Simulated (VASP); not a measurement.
Set up this calculation in VASP 6.6.1, as the native input.

| Item | Value |
| --- | --- |
| Task | single point |
| Functional | PBE |
| Potentials or basis | VASP PAW PBE potentials, release 64 (V_sv) |
| Cutoff | 520 eV |
| k mesh | 16 × 16 × 16 |
| Occupations | fermi-dirac, width 0.05 eV |
| Spin | collinear spin, ferromagnetic start |
| Starting moments | [1.5] μB |
| Dipole correction | no |
| Further INCAR settings | ALGO = Normal; EDIFF = 1e-06; NBANDS = 16 |

The structure of V lies in POSCAR:

```
V
1.0
   -1.4685292584      1.4685292584      1.4685292584
    1.4685292584     -1.4685292584      1.4685292584
    1.4685292584      1.4685292584     -1.4685292584
V
1
Direct
    0.0000000000      0.0000000000      0.0000000000
```

These files were run (other wordings do the same):

INCAR

```
PREC = Accurate ; ENCUT = 520
EDIFF = 1E-6 ; ISMEAR = -1
SIGMA = 0.05 ; LREAL = F
LASPH = T ; NELM = 150
ALGO = Normal ; ISIF = 2
LWAVE = F ; LCHARG = F
ISPIN = 2 ; MAGMOM = 1.5
LORBIT = 11 ; LMAXMIX = 4
GGA = PE ; NBANDS = 16
```

KPOINTS

```
Automatic mesh
0
Gamma
  16 16 16
```

Potentials or basis: VASP PAW PBE potentials, release 64 (V_sv).

The run is started by

```sh
$ cat potpaw_PBE.64/V_sv/POTCAR > POTCAR
$ mpirun -np 1 vasp_std > vasp.out
```

It gave:

The pressure is 12.7 GPa, the net moment is 0.00 μB per cell and the valence electrons inside the program's atomic spheres are V 11.77.

Caveat: the cell stands under pressure; the moments typed at the start vanished in this run.

Wall time 37 s on 1 thread of AMD EPYC 7R13, on a shared host, peak memory 0.16 GiB.
